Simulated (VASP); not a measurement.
The system is GaN.

```
Ga N
1.0
     3.18000    0.00000    0.00000
    -1.59000    2.75396    0.00000
     0.00000    0.00000    5.16600
Ga N
2 2
Direct
  0.33333 0.66667 0.00000
  0.66667 0.33333 0.50000
  0.33333 0.66667 0.37500
  0.66667 0.33333 0.87500
```

* Program: VASP 6.6.1
* Task: relaxation of cell and atoms
* Functional: PBE
* Potentials or basis: VASP PAW PBE potentials, release 64 (Ga_d, N)
* Cutoff: 600 eV
* k mesh: 6 × 6 × 4
* Occupations: gaussian, width 0.01 eV
* Spin: no spin polarisation

At the start: pressure 7.2 GPa; volume 11.31 Å³/atom.

Question: How do energy, volume and symmetry change on relaxing?

Answer: Over 5 steps the energy falls by 10.0 meV/atom and the volume is 11.75 Å³/atom (+3.9 %); space group P6_3mc (No. 186, to 0.1 Å) before and after.

Step by step:
| step | energy change (eV) | largest force (eV/Å) | pressure (GPa) | volume (Å³) |
| --- | --- | --- | --- | --- |
| 1 | 0.0000 | 0.1347 | 7.16 | 45.24 |
| 2 | -0.0115 | 0.0607 | -5.30 | 48.63 |
| 3 | -0.0399 | 0.0118 | -0.03 | 47.03 |
| 4 | -0.0399 | 0.0137 | 0.11 | 46.99 |
| 5 | -0.0399 | 0.0077 | 0.09 | 46.99 |

Final structure:
```
Ga N
1.0
     3.21715    0.00000    0.00000
    -1.60858    2.78614    0.00000
     0.00000    0.00000    5.24263
Ga N
2 2
Direct
  0.33333 0.66667 0.99923
  0.66667 0.33333 0.49923
  0.33333 0.66667 0.37577
  0.66667 0.33333 0.87577
```

Time and hardware: the PBE cell relaxation behind this (4 atoms in its input) took 1.8 min on one MPI rank of Intel Xeon (Emerald Rapids). Command: `mpirun -np 1 vasp_std > vasp.out`. The host was shared with other jobs, which can slow a run.
